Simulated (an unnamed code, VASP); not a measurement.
## Two plane-wave programs on MoSe2

```
CELL_PARAMETERS angstrom
3.32600 0.00000 0.00000
-1.66300 2.88040 0.00000
0.00000 0.00000 32.68329
ATOMIC_POSITIONS crystal
Se 0.33333 0.66667 0.44874
Se 0.33333 0.66667 0.55124
Mo 0.00000 0.00000 0.49999
```

Alike in both runs: task single point; functional PBE; dispersion D3(BJ); k mesh 9 × 9 × 1; occupations gaussian, width 0.02 eV; no spin polarisation.

|  | VASP | unnamed code |
| --- | --- | --- |
| version | VASP 6.6.1 | unnamed code |
| potentials or method | VASP PAW PBE potentials, release 64 (Se, Mo_sv), cutoff 400 eV | scalar-relativistic, plane waves, PAW |
| valence electrons in the cell | 26 | 46 |

The unnamed code gave:

| Property | Result |
| --- | --- |
| gap on the k mesh at the Fermi level (eV) | 1.44 |
| least direct gap on the mesh (eV) | 1.44 |
| rms of the force components (eV/Å) | 0.116 |

Task: Estimate VASP's values.

Result: gap on the k mesh at the Fermi level (eV): 1.44; least direct gap on the mesh (eV): 1.44; rms of the force components (eV/Å): 0.098.

VASP's potentials hold 26 valence electrons a cell and the unnamed code's 46, so a difference there can come from the potentials and not from the codes. The unnamed code's warnings: structure snapped to symmetry.

Run times:

- unnamed code: 11 s of wall time on 2 threads of an Arm Neoverse N1, started by `dft run input.yaml --threads 2 --pin off --max-ram 6144MiB --backend cpu --events-out ev --progress --plain --runs-dir out`.

Each run was timed once on a host shared with other jobs, which can slow it. A run may also have computed things that aren't shown. The unnamed code was a development build. These times show the scale of the cost.
